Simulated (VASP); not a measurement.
# W5C (P-62m) in VASP: single point with PBE

Aim: the single point of W5C with PBE.

Everything below comes from runs of VASP 6.6.1. Logs are shortened: lines on timing, memory, paths and dates and some standing lists are left out, and cuts for length are marked.

### Step 1. The cell of the first run

It takes space group P-62m (No. 189, hexagonal). The conventional cell has a = 4.853 Å, b = 4.853 Å, c = 4.379 Å, α = 90.00°, β = 90.00°, γ = 120.00°. W (site symmetry m2m) has 2 C at 2.69 Å and 10 W at 2.70 to 2.86 Å within 3.5 Å. W (site symmetry -6) has 9 W at 2.74 to 2.80 Å and 3 C at 2.80 Å within 3.6 Å. Within 3.5 Å of C (site symmetry -62m) lie 12 W at 2.69 to 2.80 Å.

The cell was generated, and may not be a known phase.

### Step 2. Single point, PBE

Input file INCAR:

```
SYSTEM = W5C
  PREC = Accurate
  ENCUT = 600
  EDIFF = 1E-6
  ISMEAR = 0
  SIGMA = 0.2
  LREAL = .FALSE.
  LASPH = .TRUE.
  NELM = 120
  ALGO = Normal
  ISIF = 2
  LWAVE = .FALSE.
  LCHARG = .FALSE.
  GGA = PE
  NBANDS = 46
  GGA_COMPAT = .FALSE.
```

Input file KPOINTS:

```
Automatic mesh
0
G
  4 4 3
  0 0 0
```

Input file POSCAR:

```
W5C
1.0
    4.8530746379     -0.0000000030      0.0000000000
   -2.4265373163      4.2028859243      0.0000000000
    0.0000000000      0.0000000000      4.3785907810
W C
5 1
Direct
    0.0000000000      0.3208853301      0.0000000000
    0.6791146699      0.6791146699      0.0000000000
    0.3208853301      0.0000000000      0.0000000000
    0.6666666667      0.3333333333      0.5000000000
    0.3333333333      0.6666666667      0.5000000000
    0.0000000000      0.0000000000      0.5000000000
```

Potentials or basis: VASP PAW PBE potentials, release 64 (W_sv, C).

Launch:

```bash
cat potpaw_PBE.64/W_sv/POTCAR potpaw_PBE.64/C/POTCAR > POTCAR
mpirun -np 1 vasp_std > vasp.out
```

OUTCAR:

```text
SYSTEM = W5C
   PREC = Accurate
   ENCUT = 600
   EDIFF = 1E-6
   ISMEAR = 0
   LREAL = .FALSE.
   LASPH = .TRUE.
   NELM = 120
   ISIF = 2
   GGA = PE

 ion  position               nearest neighbor table
   1  0.000  0.321  0.000-   6 2.69   6 2.69   2 2.70   3 2.70   4 2.74   4 2.74   5 2.74   5 2.74
                             3 2.86   2 2.86   2 2.86   3 2.86
   2  0.679  0.679  0.000-   6 2.69   6 2.69   1 2.70   3 2.70   4 2.74   4 2.74   5 2.74   5 2.74
                             3 2.86   1 2.86   3 2.86   1 2.86
   3  0.321  0.000  0.000-   6 2.69   6 2.69   1 2.70   2 2.70   5 2.74   5 2.74   4 2.74   4 2.74
                             1 2.86   2 2.86   2 2.86   1 2.86
   4  0.667  0.333  0.500-   1 2.74   1 2.74   3 2.74   3 2.74   2 2.74   2 2.74   5 2.80   5 2.80
                             5 2.80
   5  0.333  0.667  0.500-   3 2.74   3 2.74   1 2.74   1 2.74   2 2.74   2 2.74   4 2.80   4 2.80
                             4 2.80
   6  0.000  0.000  0.500-   1 2.69   1 2.69   2 2.69   2 2.69   3 2.69   3 2.69

  LATTYP: Found a hexagonal cell.
 ALAT       =     4.8530746379
 C/A-ratio  =     0.9022302577

  Lattice vectors:

 A1 = (   4.8530746379,  -0.0000000030,   0.0000000000)
 A2 = (  -2.4265373163,   4.2028859243,   0.0000000000)
 A3 = (   0.0000000000,   0.0000000000,   4.3785907810)

Analysis of symmetry for initial positions (statically):
=====================================================================
 Subroutine PRICEL returns:
 Original cell was already a primitive cell.

 Routine SETGRP: Setting up the symmetry group for a
 hexagonal supercell.

 Subroutine GETGRP returns: Found 12 space group operations
 (whereof 12 operations were pure point group operations)
 out of a pool of 24 trial point group operations.

The static configuration has the point symmetry D_3h.

Analysis of symmetry for dynamics (positions and initial velocities):
=====================================================================
 Subroutine PRICEL returns:
 Original cell was already a primitive cell.

 Routine SETGRP: Setting up the symmetry group for a
 hexagonal supercell.

 Subroutine GETGRP returns: Found 12 space group operations
 (whereof 12 operations were pure point group operations)
 out of a pool of 24 trial point group operations.

The dynamic configuration has the point symmetry D_3h.

 Subroutine INISYM returns: Found 12 space group operations
 (whereof 12 operations are pure point group operations),
 and found     1 'primitive' translations

----------------------------------------------------------------------------------------

                                     Primitive cell

  volume of cell :      89.3098

  direct lattice vectors                    reciprocal lattice vectors
     4.853074638 -0.000000003  0.000000000     0.206054939  0.118965875  0.000000000
    -2.426537316  4.202885924  0.000000000     0.000000000  0.237931749  0.000000000
     0.000000000  0.000000000  4.378590781     0.000000000  0.000000000  0.228383982

  length of vectors
     4.853074638  4.853074638  4.378590781     0.237931749  0.237931749  0.228383982

  position of ions in fractional coordinates (direct lattice)
     0.000000000  0.320885330  0.000000000
     0.679114670  0.679114670  0.000000000
     0.320885330  0.000000000  0.000000000
     0.666666667  0.333333333  0.500000000
     0.333333333  0.666666667  0.500000000
     0.000000000  0.000000000  0.500000000

  ion indices of the primitive-cell ions
   primitive index   ion index
                 1           1
                 2           2
                 3           3
                 4           4
                 5           5
                 6           6

----------------------------------------------------------------------------------------

 KPOINTS: Automatic mesh

Automatic generation of k-mesh.
 Grid dimensions read from file:
 generate k-points for:    4    4    3

 Generating k-lattice:

  Cartesian coordinates                     Fractional coordinates (reciprocal lattice)
     0.051513735  0.029741469  0.000000000     0.250000000  0.000000000  0.000000000
     0.000000000  0.059482937  0.000000000     0.000000000  0.250000000  0.000000000
     0.000000000  0.000000000  0.076127994     0.000000000  0.000000000  0.333333333

  Length of vectors
     0.059482937  0.059482937  0.076127994

  Shift w.r.t. Gamma in fractional coordinates (k-lattice)
     0.000000000  0.000000000  0.000000000

 Subroutine IBZKPT returns following result:
 ===========================================

 Found      8 irreducible k-points:

 Following reciprocal coordinates:
            Coordinates               Weight
  0.000000  0.000000  0.000000      1.000000
  0.250000  0.000000  0.000000      6.000000
  0.500000  0.000000  0.000000      3.000000
  0.250000  0.250000  0.000000      6.000000
  0.000000  0.000000  0.333333      2.000000
  0.250000  0.000000  0.333333     12.000000
  0.500000  0.000000  0.333333      6.000000
  0.250000  0.250000  0.333333     12.000000
   k-points           NKPTS =      8   k-points in BZ     NKDIM =      8   number of bands    NBANDS=     46
   number of dos      NEDOS =    301   number of ions     NIONS =      6
   total plane-waves  NPLWV =  57600
   dimension x,y,z NGX =    40 NGY =   40 NGZ =   36
   dimension x,y,z NGXF=    80 NGYF=   80 NGZF=   72
   ions per type =               5   1
   NGX,Y,Z   is equivalent  to a cutoff of  13.70, 13.70, 13.67 a.u.
   NGXF,Y,Z  is equivalent  to a cutoff of  27.40, 27.40, 27.34 a.u.
 SYSTEM =  W5C
   PREC   = accura    normal or accurate (medium, high low for compatibility)
   ISTART =      0    job   : 0-new  1-cont  2-samecut
   ICHARG =      2    charge: 1-file 2-atom 10-const
   ISPIN  =      1    spin polarized calculation?
   LNONCOLLINEAR =      F non collinear calculations
   LSORBIT =      F    spin-orbit coupling
   LASPH  =      T    aspherical Exc in radial PAW
   ENCUT  =  600.0 eV  44.10 Ry    6.64 a.u.   9.69  9.69  8.75*2*pi/ulx,y,z
   NELM   =    120;   NELMIN=  2; NELMDL= -5     # of ELM steps
   EDIFF  = 0.1E-05   stopping-criterion for ELM
   LREAL  =      F    real-space projection
   EDIFFG = 0.1E-04   stopping-criterion for IOM
   NSW    =      0    number of steps for IOM
   IBRION =     -1    ionic relax: 0-MD 1-quasi-New 2-CG
   NFREE  =      0    steps in history (QN), initial steepest desc. (CG)
   ISIF   =      2    stress and relaxation
   ISYM   =      2    0-nonsym 1-usesym 2-fastsym
   POTIM  = 0.5000    time-step for ionic-motion
   TEBEG  =    0.0;   TEEND  =   0.0 temperature during run
   PSTRESS=    0.0 pullay stress
   NELECT =      74.0000    total number of electrons
   NUPDOWN=      -1.0000    fix difference up-down
   EMIN   =  10.00;   EMAX   =-10.00  energy-range for DOS
   EFERMI =   0.00;   METHOD = LEGACY
   ISMEAR =     0;   SIGMA  =   0.20  broadening in eV -4-tet -1-fermi 0-gaus
   EFERMI_NEDOS =   21; number of points for ismear=-14 and -15
   IALGO  =     38    algorithm
   IMIX   =      4    mixing-type and parameters
     AMIX     =   0.40;   BMIX     =  1.00
     AMIX_MAG =   1.60;   BMIX_MAG =  1.00
  volume/ion in A,a.u.               =      14.88       100.45
  Fermi-wavevector in a.u.,A,eV,Ry     =   1.537632  2.905703 32.168423  2.364312
  Thomas-Fermi vector in A             =   2.644114
   LORBIT       =      0    0 simple, 1 ext, 2 COOP (PROOUT), +10 PAW based schemes
   GGA     = PE    functional components
   LHFCALC =     F    Hartree Fock is set to
   AEXX    =    0.0000 exact exchange contribution
   IVDW    =     0    specifies the selected vdW correction
   LEPSILON=     F    determine dielectric tensor
   LRPA    =     F    only Hartree local field effects (RPA)
 non-spin polarized calculation
 Gauss-broadening in eV      SIGMA  =   0.20
  energy-cutoff  :      600.00
  volume of cell :       89.31
 maximum number of plane-waves:      3000
 NGX is ok and might be reduce to    40

 number of electron      74.0000005 magnetization

 Free energy of the ion-electron system (eV)
  ---------------------------------------------------
  ext. energy  EPLUGINS =         0.00000000
  ---------------------------------------------------
  free energy    TOTEN  =       -67.50257586 eV

  energy without entropy =      -67.41549854  energy(sigma->0) =      -67.45903720

 E-fermi :  10.3632     XC(G=0): -13.3231

 val. band max:       10.2740488670   @ k =   0.0000   0.0000   0.0000
 cond. band min:      10.4370256663   @ k =   0.0000   0.0000   0.3333
 fundamental gap:      0.1629767993
 Fermi energy:        10.3631838040

 k-point     1 :       0.0000    0.0000    0.0000
  band No.  band energies     occupation
      1     -63.3954      2.00000
      2     -63.2493      2.00000
      3     -63.2493      2.00000
      4     -63.2210      2.00000
      5     -63.1923      2.00000
      6     -28.2006      2.00000
[... 38 lines left out ...]
     45      13.3629      0.00000
     46      14.4496      0.00000

 k-point     2 :       0.2500    0.0000    0.0000
  band No.  band energies     occupation
      1     -63.3740      2.00000
      2     -63.2715      2.00000
      3     -63.2618      2.00000
      4     -63.2094      2.00000
      5     -63.1909      2.00000
      6     -28.1333      2.00000
[... 38 lines left out ...]
     45      13.5362      0.00000
     46      13.8151      0.00000

 k-point     3 :       0.5000    0.0000    0.0000
  band No.  band energies     occupation
      1     -63.3246      2.00000
      2     -63.3209      2.00000
      3     -63.2708      2.00000
      4     -63.1973      2.00000
      5     -63.1943      2.00000
      6     -28.1824      2.00000
[... 234 lines left out ...]
     45      13.5160      0.00000
     46      14.0088      0.00000

 k-point     8 :       0.2500    0.2500    0.3333
  band No.  band energies     occupation
      1     -63.3207      2.00000
      2     -63.2818      2.00000
      3     -63.2743      2.00000
      4     -63.2238      2.00000
      5     -63.2076      2.00000
      6     -28.1384      2.00000
[... 38 lines left out ...]
     45      13.4084      0.00000
     46      14.1373      0.00000

------------------------ aborting loop because EDIFF is reached ----------------------------------------

  FORCE on cell =-STRESS in cart. coord.  units (eV):
  Direction    XX          YY          ZZ          XY          YZ          ZX
  --------------------------------------------------------------------------------------
  -------------------------------------------------------------------------------------
  Total        0.4145875      0.4145875      0.1609427      0.0000000     -0.0000000      0.0000000
  in kB        7.4375148      7.4375148      2.8872409      0.0000000     -0.0000000      0.0000000
  external PRESSURE =       5.9207568 kB  Pullay stress =       0.0000000 kB

 VOLUME and BASIS-vectors are now :
 -----------------------------------------------------------------------------
  energy-cutoff  :      600.00
  volume of cell :       89.31
      direct lattice vectors                 reciprocal lattice vectors
     4.853074638 -0.000000003  0.000000000     0.206054939  0.118965875  0.000000000
    -2.426537316  4.202885924  0.000000000     0.000000000  0.237931749  0.000000000
     0.000000000  0.000000000  4.378590781     0.000000000  0.000000000  0.228383982

 POSITION                                       TOTAL-FORCE (eV/Angst)
 -----------------------------------------------------------------------------------
     -0.77864      1.34864      0.00000        -0.030922      0.053558      0.000000
      1.64790      2.85424      0.00000        -0.030922     -0.053558      0.000000
      1.55728     -0.00000      0.00000         0.061844     -0.000000     -0.000000
      2.42654      1.40096      2.18930         0.000000      0.000000      0.000000
      0.00000      2.80192      2.18930         0.000000      0.000000      0.000000
      0.00000      0.00000      2.18930         0.000000      0.000000      0.000000
 -----------------------------------------------------------------------------------
    total drift:                               -0.000000     -0.000000      0.000000

  FREE ENERGIE OF THE ION-ELECTRON SYSTEM (eV)
  ---------------------------------------------------
  free  energy   TOTEN  =       -67.5025758581 eV

  energy  without entropy=      -67.4154985375  energy(sigma->0) =      -67.45903720
```

It took 41 s on 1 thread of Intel Xeon 8481C, shared host; peak memory 0.23 GiB.

Results:

| Item | Value |
| --- | --- |
| Free energy | -67.5026 eV |
| Pressure | 0.6 GPa |
| Largest force | 0.062 eV/Å |
| Band gap on the k mesh | zero (bands 37 and 38 overlap by 0.79 eV) |

Forces in eV/Å, atoms in the order of the input:
```
W   -0.031  0.054  0.000
W   -0.031 -0.054  0.000
W    0.062  0.000  0.000
W    0.000  0.000  0.000
W    0.000  0.000  0.000
C    0.000  0.000  0.000
```

Stress tensor (GPa, compression positive):
```
0.74 0.00 0.00
0.00 0.74 0.00
0.00 0.00 0.29
```

Caveat: the k points lie up to 0.48 Å⁻¹ apart, too coarse for converged energies and pressures of a metal; spin-orbit coupling is left out, which moves the levels of the heavy elements.

The gap in the log of VASP goes by the Fermi energy; the results here count the filled bands.